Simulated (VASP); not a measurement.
# MnB6 (P6/mmm) in VASP: further runs

The runs below take MnB6 through single point, relaxation of cell and atoms, with PBE.

All numbers are computed with VASP 6.6.1; they aren't measurements. Logs are shortened: lines on timing, memory, paths and dates and some standing lists are left out, and cuts for length are marked.

### 1 The cell of the first run

Symmetry: P6/mmm, No. 191, hexagonal system. Conventional cell: a = 3.566 Å, b = 3.566 Å, c = 5.399 Å, α = 90.00°, β = 90.00°, γ = 120.00°. Within 2.8 Å of Mn (site symmetry 6/mmm) lie 12 B at 2.09 Å. Within 2.4 Å of B (site symmetry 2mm) lie 5 B at 1.78 to 2.18 Å and 2 Mn at 2.09 Å.

The cell was generated, and may not be a known phase.

### 2 Single point, PBE

The input, INCAR:

```
SYSTEM = MnB6
PREC     = Accurate       ! precision mode
ENCUT    = 520            ! plane-wave cutoff, eV
EDIFF    = 1E-7           ! SCF threshold, eV
ISMEAR   = 0              ! smearing method
SIGMA    = 0.1            ! smearing width, eV
LREAL    = .False.        ! projectors in reciprocal space
LASPH    = .True.         ! aspherical terms in the spheres
NELM     = 80             ! most SCF steps
ALGO     = Normal         ! electronic algorithm
ISIF     = 2              ! what is computed and relaxed
LWAVE    = .False.        ! write WAVECAR
LCHARG   = .True.         ! write CHGCAR
GGA      = PE             ! functional
LELF     = .True.         ! ELF
LVHAR    = .True.       
NBANDS   = 24             ! bands
```

The input, KPOINTS:

```
Automatic mesh
0
Gamma
  12 12 6
  0 0 0
```

The input, POSCAR:

```
MnB6
1.0
    3.5663366661      0.0000000000      0.0000000000
   -1.7831683330      3.0885381513      0.0000000000
    0.0000000000      0.0000000000      5.3991537001
Mn B
1 6
Direct
    0.0000000000      0.0000000000      0.5000000000
    0.5000000000      0.5000000000      0.2985372164
    0.0000000000      0.5000000000      0.2985372164
    0.5000000000      0.0000000000      0.2985372164
    0.0000000000      0.5000000000      0.7014627836
    0.5000000000      0.0000000000      0.7014627836
    0.5000000000      0.5000000000      0.7014627836
```

Potentials or basis: VASP PAW PBE potentials, release 64 (Mn_pv, B).

On the command line:

```
cat potpaw_PBE.64/Mn_pv/POTCAR potpaw_PBE.64/B/POTCAR > POTCAR
mpirun -np 1 vasp_std > vasp.out
```

OUTCAR:

```text
SYSTEM = MnB6
   PREC = Accurate
   ENCUT = 520
   EDIFF = 1E-7
   ISMEAR = 0
   LREAL = .False.
   LASPH = .True.
   NELM = 80
   ISIF = 2
   GGA = PE

 ion  position               nearest neighbor table
   1  0.000  0.000  0.500-   3 2.09   5 2.09   3 2.09   5 2.09   4 2.09   6 2.09   4 2.09   6 2.09
                             2 2.09   7 2.09   2 2.09   7 2.09
   2  0.500  0.500  0.299-   4 1.78   4 1.78   3 1.78   3 1.78   1 2.09   1 2.09
   3  0.000  0.500  0.299-   2 1.78   2 1.78   4 1.78   4 1.78   1 2.09   1 2.09
   4  0.500  0.000  0.299-   2 1.78   2 1.78   3 1.78   3 1.78   1 2.09   1 2.09
   5  0.000  0.500  0.701-   7 1.78   7 1.78   6 1.78   6 1.78   1 2.09   1 2.09
   6  0.500  0.000  0.701-   7 1.78   7 1.78   5 1.78   5 1.78   1 2.09   1 2.09
   7  0.500  0.500  0.701-   6 1.78   6 1.78   5 1.78   5 1.78   1 2.09   1 2.09

  LATTYP: Found a hexagonal cell.
 ALAT       =     3.5663366661
 C/A-ratio  =     1.5139214846

  Lattice vectors:

 A1 = (   3.5663366661,   0.0000000000,   0.0000000000)
 A2 = (  -1.7831683330,   3.0885381513,   0.0000000000)
 A3 = (   0.0000000000,   0.0000000000,   5.3991537001)

Analysis of symmetry for initial positions (statically):
=====================================================================
 Subroutine PRICEL returns:
 Original cell was already a primitive cell.

 Routine SETGRP: Setting up the symmetry group for a
 hexagonal supercell.

 Subroutine GETGRP returns: Found 24 space group operations
 (whereof 24 operations were pure point group operations)
 out of a pool of 24 trial point group operations.

The static configuration has the point symmetry D_6h.

Analysis of symmetry for dynamics (positions and initial velocities):
=====================================================================
 Subroutine PRICEL returns:
 Original cell was already a primitive cell.

 Routine SETGRP: Setting up the symmetry group for a
 hexagonal supercell.

 Subroutine GETGRP returns: Found 24 space group operations
 (whereof 24 operations were pure point group operations)
 out of a pool of 24 trial point group operations.

The dynamic configuration has the point symmetry D_6h.

 Subroutine INISYM returns: Found 24 space group operations
 (whereof 24 operations are pure point group operations),
 and found     1 'primitive' translations

----------------------------------------------------------------------------------------

                                     Primitive cell

  volume of cell :      59.4704

  direct lattice vectors                    reciprocal lattice vectors
     3.566336666  0.000000000  0.000000000     0.280399775  0.161888886  0.000000000
    -1.783168333  3.088538151  0.000000000     0.000000000  0.323777772  0.000000000
     0.000000000  0.000000000  5.399153700     0.000000000  0.000000000  0.185214212

  length of vectors
     3.566336666  3.566336666  5.399153700     0.323777772  0.323777772  0.185214212

  position of ions in fractional coordinates (direct lattice)
     0.000000000  0.000000000  0.500000000
     0.500000000  0.500000000  0.298537216
     0.000000000  0.500000000  0.298537216
     0.500000000  0.000000000  0.298537216
     0.000000000  0.500000000  0.701462784
     0.500000000  0.000000000  0.701462784
     0.500000000  0.500000000  0.701462784

  ion indices of the primitive-cell ions
   primitive index   ion index
                 1           1
                 2           2
                 3           3
                 4           4
                 5           5
                 6           6
                 7           7

----------------------------------------------------------------------------------------

 KPOINTS: Automatic mesh

Automatic generation of k-mesh.
 Grid dimensions read from file:
 generate k-points for:   12   12    6

 Generating k-lattice:

  Cartesian coordinates                     Fractional coordinates (reciprocal lattice)
     0.023366648  0.013490740  0.000000000     0.083333333  0.000000000  0.000000000
     0.000000000  0.026981481  0.000000000     0.000000000  0.083333333  0.000000000
     0.000000000  0.000000000  0.030869035     0.000000000  0.000000000  0.166666667

  Length of vectors
     0.026981481  0.026981481  0.030869035

  Shift w.r.t. Gamma in fractional coordinates (k-lattice)
     0.000000000  0.000000000  0.000000000

 Subroutine IBZKPT returns following result:
 ===========================================

 Found     76 irreducible k-points:

 Following reciprocal coordinates:
            Coordinates               Weight
  0.000000  0.000000  0.000000      1.000000
  0.083333 -0.000000  0.000000      6.000000
  0.166667 -0.000000  0.000000      6.000000
  0.250000 -0.000000  0.000000      6.000000
  0.333333 -0.000000  0.000000      6.000000
  0.416667 -0.000000  0.000000      6.000000
[... 16 lines left out ...]
  0.250000 -0.000000  0.166667     12.000000
  0.333333 -0.000000  0.166667     12.000000
[... 33 lines left out ...]
   EFERMI =   0.00;   METHOD = LEGACY
   ISMEAR =     0;   SIGMA  =   0.10  broadening in eV -4-tet -1-fermi 0-gaus
   EFERMI_NEDOS =   21; number of points for ismear=-14 and -15
   IALGO  =     38    algorithm
   IMIX   =      4    mixing-type and parameters
     AMIX     =   0.40;   BMIX     =  1.00
     AMIX_MAG =   1.60;   BMIX_MAG =  1.00
  volume/ion in A,a.u.               =       8.50        57.33
  Fermi-wavevector in a.u.,A,eV,Ry     =   1.317534  2.489778 23.618286  1.735895
  Thomas-Fermi vector in A             =   2.447568
   LORBIT       =      0    0 simple, 1 ext, 2 COOP (PROOUT), +10 PAW based schemes
   GGA     = PE    functional components
   LHFCALC =     F    Hartree Fock is set to
   AEXX    =    0.0000 exact exchange contribution
   IVDW    =     0    specifies the selected vdW correction
   LEPSILON=     F    determine dielectric tensor
   LRPA    =     F    only Hartree local field effects (RPA)
 non-spin polarized calculation
 Gauss-broadening in eV      SIGMA  =   0.10
  energy-cutoff  :      520.00
  volume of cell :       59.47
 maximum number of plane-waves:      1634
 NGX is ok and might be reduce to    28
   NGX = 13   NGY = 13   NGZ = 21

 number of electron      31.0000024 magnetization

 Free energy of the ion-electron system (eV)
  ---------------------------------------------------
  ext. energy  EPLUGINS =         0.00000000
  ---------------------------------------------------
  free energy    TOTEN  =       -48.66989901 eV

  energy without entropy =      -48.66212520  energy(sigma->0) =      -48.66601210

 E-fermi :   6.2083     XC(G=0): -11.3885

 val. band max:        6.2049172046   @ k =   0.3333   0.0833   0.0000
 cond. band min:       6.2112376211   @ k =   0.1667   0.0833   0.0000
 fundamental gap:      0.0063204165
 Fermi energy:         6.2083033254

 k-point     1 :       0.0000    0.0000    0.0000
  band No.  band energies     occupation
      1     -41.6244      2.00000
      2     -41.6244      2.00000
      3     -41.5880      2.00000
      4      -8.8063      2.00000
      5      -4.8540      2.00000
      6      -1.3048      2.00000
[... 16 lines left out ...]
     23      12.0950      0.00000
     24      12.0950      0.00000

 k-point     2 :       0.0833   -0.0000    0.0000
  band No.  band energies     occupation
      1     -41.6256      2.00000
      2     -41.6247      2.00000
      3     -41.5879      2.00000
      4      -8.7174      2.00000
      5      -4.8016      2.00000
      6      -1.6246      2.00000
[... 16 lines left out ...]
     23      11.7812      0.00000
     24      11.8779      0.00000

 k-point     3 :       0.1667   -0.0000    0.0000
  band No.  band energies     occupation
      1     -41.6287      2.00000
      2     -41.6255      2.00000
      3     -41.5878      2.00000
      4      -8.4539      2.00000
      5      -4.6464      2.00000
      6      -2.3381      2.00000
[... 16 lines left out ...]
     23      11.4966      0.00000
     24      11.5376      0.00000
[... 514 lines left out ...]
 k-point    23 :       0.2500   -0.0000    0.1667
  band No.  band energies     occupation
      1     -41.6330      2.00000
      2     -41.6265      2.00000
      3     -41.5877      2.00000
      4      -7.9871      2.00000
      5      -4.5855      2.00000
      6      -3.1563      2.00000
[... 16 lines left out ...]
     23      11.7492      0.00000
     24      12.1611      0.00000

 k-point    24 :       0.3333   -0.0000    0.1667
  band No.  band energies     occupation
      1     -41.6374      2.00000
      2     -41.6275      2.00000
      3     -41.5876      2.00000
      4      -7.4150      2.00000
      5      -4.2348      2.00000
      6      -4.0308      2.00000
[... 16 lines left out ...]
     23      12.3372      0.00000
     24      12.4695      0.00000

 [... further k-points ...]
[... 5 lines left out ...]
  --------------------------------------------------------------------------------------
  -------------------------------------------------------------------------------------
  Total        0.0151281      0.0151281     -0.0098233      0.0000000     -0.0000000     -0.0000000
  in kB        0.4075626      0.4075626     -0.2646478      0.0000000     -0.0000000     -0.0000000
  external PRESSURE =       0.1834925 kB  Pullay stress =       0.0000000 kB

 VOLUME and BASIS-vectors are now :
 -----------------------------------------------------------------------------
  energy-cutoff  :      520.00
  volume of cell :       59.47
      direct lattice vectors                 reciprocal lattice vectors
     3.566336666  0.000000000  0.000000000     0.280399775  0.161888886  0.000000000
    -1.783168333  3.088538151  0.000000000     0.000000000  0.323777772  0.000000000
     0.000000000  0.000000000  5.399153700     0.000000000  0.000000000  0.185214212

 POSITION                                       TOTAL-FORCE (eV/Angst)
 -----------------------------------------------------------------------------------
      0.00000      0.00000      2.69958        -0.000000      0.000000      0.000000
      0.89158      1.54427      1.61185        -0.000000     -0.000000     -0.002941
     -0.89158      1.54427      1.61185         0.000000      0.000000     -0.002941
      1.78317      0.00000      1.61185        -0.000000     -0.000000     -0.002941
     -0.89158      1.54427      3.78731        -0.000000     -0.000000      0.002941
      1.78317      0.00000      3.78731         0.000000      0.000000      0.002941
      0.89158      1.54427      3.78731         0.000000      0.000000      0.002941
 -----------------------------------------------------------------------------------
    total drift:                               -0.000000     -0.000000     -0.000000

  FREE ENERGIE OF THE ION-ELECTRON SYSTEM (eV)
  ---------------------------------------------------
  free  energy   TOTEN  =       -48.6698990057 eV

  energy  without entropy=      -48.6621252026  energy(sigma->0) =      -48.66601210
```

Run time: 3.1 min. Hardware: 1 thread of Intel Xeon 8259CL, shared host; peak memory 0.24 GiB.

Results:

```
Free energy            : -48.6699 eV
Pressure               : 0.0 GPa
Band gap on the k mesh : zero (an odd number of electrons rules out a gap without spin polarisation)
```

Forces in eV/Å, atoms in the order of the input:
```
Mn   0.000  0.000  0.000
B    0.000  0.000 -0.003
B    0.000  0.000 -0.003
B    0.000  0.000 -0.003
B    0.000  0.000  0.003
B    0.000  0.000  0.003
B    0.000  0.000  0.003
```

Caveat: this functional lacks dispersion, which binds layers or chains, so the pressure and a relaxed spacing across them are unreliable; the run has no spin polarisation.

### 3 Single point, PBE, collinear spin, ferromagnetic start

This run uses another cell than the first one, of 8.43 Å³/atom.

The input, INCAR:

```
PREC = Accurate
ENCUT = 520
EDIFF = 1E-6
ISMEAR = 0
SIGMA = 0.1
LREAL = F
LASPH = T
NELM = 150
ALGO = Normal
ISIF = 2
LWAVE = F
LCHARG = F
ISPIN = 2
MAGMOM = 4 0 0 0 0 0 0
LORBIT = 11
LMAXMIX = 4
GGA = PE
NBANDS = 28
```

The input, KPOINTS:

```
Automatic mesh
0
Gamma
  6 6 4
```

The input, POSCAR:

```
MnB6
1.0
    3.5653632520      0.0000000000      0.0000000000
   -1.7826816260      3.0876951499      0.0000000000
    0.0000000000      0.0000000000      5.3604032785
Mn B
1 6
Direct
    0.0000000000      0.0000000000      0.5000000000
    0.5000000000      0.5000000000      0.2972758343
    0.0000000000      0.5000000000      0.2972758343
    0.5000000000      0.0000000000      0.2972758343
    0.0000000000      0.5000000000      0.7027241657
    0.5000000000      0.0000000000      0.7027241657
    0.5000000000      0.5000000000      0.7027241657
```

Potentials or basis: VASP PAW PBE potentials, release 64 (Mn_pv, B).

On the command line:

```
cat potpaw_PBE.64/Mn_pv/POTCAR potpaw_PBE.64/B/POTCAR > POTCAR
mpirun -np 1 vasp_std > vasp.out
```

Run time: 3.8 min. Hardware: 1 thread of Intel Xeon 8259CL, shared host; peak memory 0.22 GiB.

It converged, with:

```yaml
Free_energy: -48.6797 eV
Pressure: 0.3 GPa
Largest_force: 0.010 eV/Å
Net_moment: 0.00 μB per cell
Valence_electrons_inside_the_program's_atomic_spheres: Mn 12.59; B 1.92
```

Forces in eV/Å, atoms in the order of the input:
```
Mn   0.000  0.000  0.000
B    0.000  0.000 -0.010
B    0.000  0.000 -0.010
B    0.000  0.000 -0.010
B    0.000  0.000  0.010
B    0.000  0.000  0.010
B    0.000  0.000  0.010
```

Stress tensor (GPa, compression positive):
```
0.39 0.00 0.00
0.00 0.39 0.00
0.00 0.00 0.25
```

Levels at points of the mesh, in eV from the Fermi level:
Spin up:
| k point | band 11 | band 12 | band 13 | band 14 | band 15 | band 16 | band 17 | band 18 | band 19 | band 20 |
| --- | --- | --- | --- | --- | --- | --- | --- | --- | --- | --- |
| (0.00, 0.00, 0.00) | -4.50 | -4.50 | -3.32 | -3.32 | -0.18 | 1.62 | 3.85 | 3.85 | 4.09 | 4.09 |
| (0.50, 0.00, 0.00) | -4.63 | -3.85 | -3.71 | -2.01 | -0.55 | -0.51 | 1.88 | 2.38 | 3.33 | 4.73 |
| (0.00, 0.00, 0.50) | -4.49 | -4.49 | -3.19 | -3.19 | -1.51 | 0.50 | 3.07 | 3.07 | 3.81 | 3.81 |
| (0.50, 0.00, 0.50) | -4.18 | -2.83 | -2.74 | -2.00 | -1.66 | -0.37 | 2.36 | 2.45 | 2.73 | 3.03 |
Spin down:
```tsv
k point	band 12	band 13	band 14	band 15	band 16	band 17	band 18	band 19
(0.00, 0.00, 0.00)	-4.50	-3.32	-3.32	-0.18	1.62	3.85	3.85	4.10
(0.50, 0.00, 0.00)	-3.85	-3.71	-2.01	-0.55	-0.51	1.88	2.38	3.33
(0.00, 0.00, 0.50)	-4.49	-3.19	-3.19	-1.51	0.51	3.07	3.07	3.81
(0.50, 0.00, 0.50)	-2.83	-2.74	-2.00	-1.66	-0.37	2.36	2.45	2.73
```

Caveat: the moments typed at the start vanished in this run; this functional lacks dispersion, which binds layers or chains, so the pressure and a relaxed spacing across them are unreliable.

### 4 Relaxation of cell and atoms, PBE, collinear spin, ferromagnetic start

This run uses another cell than the first one, of 8.18 Å³/atom.

The input, INCAR:

```
PREC = Accurate
ENCUT = 600
EDIFF = 1E-7
ISMEAR = 0
SIGMA = 0.1
LREAL = F
LASPH = T
NELM = 150
ALGO = Normal
ISIF = 3
LWAVE = F
LCHARG = F
ISPIN = 2
MAGMOM = 4 0 0 0 0 0 0
LORBIT = 11
LMAXMIX = 4
GGA = PE
IBRION = 2
NSW = 90
EDIFFG = -0.04
```

KPOINTS is that of step 3.

The input, POSCAR:

```
MnB6
1.0
    3.5846594496      0.0000000000      0.0000000000
   -1.7923297248      3.1044061472      0.0000000000
    0.0000000000      0.0000000000      5.1430986236
Mn B
1 6
Direct
    0.0000000000      0.0000000000      0.5000000000
    0.5000000000      0.5000000000      0.2926253981
    0.0000000000      0.5000000000      0.2926253981
    0.5000000000      0.0000000000      0.2926253981
    0.0000000000      0.5000000000      0.7073746019
    0.5000000000      0.0000000000      0.7073746019
    0.5000000000      0.5000000000      0.7073746019
```

On the command line:

```
cat potpaw_PBE.64/Mn_pv/POTCAR potpaw_PBE.64/B/POTCAR > POTCAR
mpirun -np 1 vasp_std > vasp.out
```

Wall time 14 min (1 thread of Intel Xeon 8259CL, shared host); peak memory 0.24 GiB.

It converged, with:

- Free energy: -48.6833 eV
- Relaxed volume: 8.43 Å³/atom
- Relaxed cell: a = 3.562 Å, b = 3.562 Å, c = 5.373 Å, α = 90.00°, β = 90.00°, γ = 120.00°
- Space group after relaxing (to 0.1 Å): P6/mmm (No. 191)
- Energy gained by relaxing: 3.4 meV/atom
- Ionic steps: 8
- Pressure after relaxing: 0.5 GPa
- Net moment: 0.00 μB per cell
- Valence electrons inside the program's atomic spheres: Mn 12.58; B 1.93

Stress tensor (GPa, compression positive):
```
0.68 0.00 0.00
0.00 0.68 0.00
0.00 0.00 0.04
```

Step by step:
| step | energy change (eV) | largest force (eV/Å) | pressure (GPa) | volume (Å³) |
| --- | --- | --- | --- | --- |
| 1 | 0.0000 | 0.0141 | 0.05 | 57.23 |
| 2 | -0.0097 | 0.0036 | 1.19 | 57.25 |
| 3 | -0.0122 | 0.0016 | 2.24 | 57.26 |
| 4 | -0.0170 | 0.0679 | 0.40 | 57.85 |
| 5 | -0.0172 | 0.0856 | -0.09 | 58.01 |
| 6 | -0.0185 | 0.0765 | -0.04 | 58.11 |
| 7 | -0.0216 | 0.0500 | 0.11 | 58.42 |
| 8 | -0.0239 | 0.0006 | 0.47 | 59.04 |

Final structure:
```
Mn B
1.0
     3.56225    0.00000    0.00000
    -1.78113    3.08500    0.00000
     0.00000    0.00000    5.37278
Mn B
1 6
Direct
  0.00000 0.00000 0.50000
  0.50000 0.50000 0.29714
  0.00000 0.50000 0.29714
  0.50000 0.00000 0.29714
  0.00000 0.50000 0.70286
  0.50000 0.00000 0.70286
  0.50000 0.50000 0.70286
```

Levels at points of the mesh, in eV from the Fermi level:
Spin up:
| k point | band 13 | band 14 | band 15 | band 16 | band 17 | band 18 |
| --- | --- | --- | --- | --- | --- | --- |
| (0.00, 0.00, 0.00) | -3.30 | -3.30 | -0.19 | 1.56 | 3.88 | 3.88 |
| (0.50, 0.00, 0.00) | -3.69 | -1.98 | -0.56 | -0.50 | 1.89 | 2.42 |
| (0.00, 0.00, 0.50) | -3.16 | -3.16 | -1.54 | 0.50 | 3.11 | 3.11 |
| (0.50, 0.00, 0.50) | -2.74 | -1.97 | -1.67 | -0.37 | 2.37 | 2.44 |
Spin down:
```
           k point  band 11  band 12  band 13  band 14  band 15  band 16  band 17  band 18  band 19  band 20
(0.00, 0.00, 0.00)    -4.46    -4.46    -3.30    -3.30    -0.19     1.56     3.88     3.88     4.09     4.09
(0.50, 0.00, 0.00)    -4.61    -3.86    -3.69    -1.98    -0.56    -0.50     1.89     2.42     3.33     4.70
(0.00, 0.00, 0.50)    -4.45    -4.45    -3.16    -3.16    -1.54     0.50     3.11     3.11     3.81     3.81
(0.50, 0.00, 0.50)    -4.18    -2.83    -2.74    -1.97    -1.67    -0.37     2.37     2.44     2.73     3.04
```

Caveat: the moments typed at the start vanished in this run; this functional lacks dispersion, which binds layers or chains, so the pressure and a relaxed spacing across them are unreliable.

The gap in the log of VASP goes by the Fermi energy; the results here count the filled bands.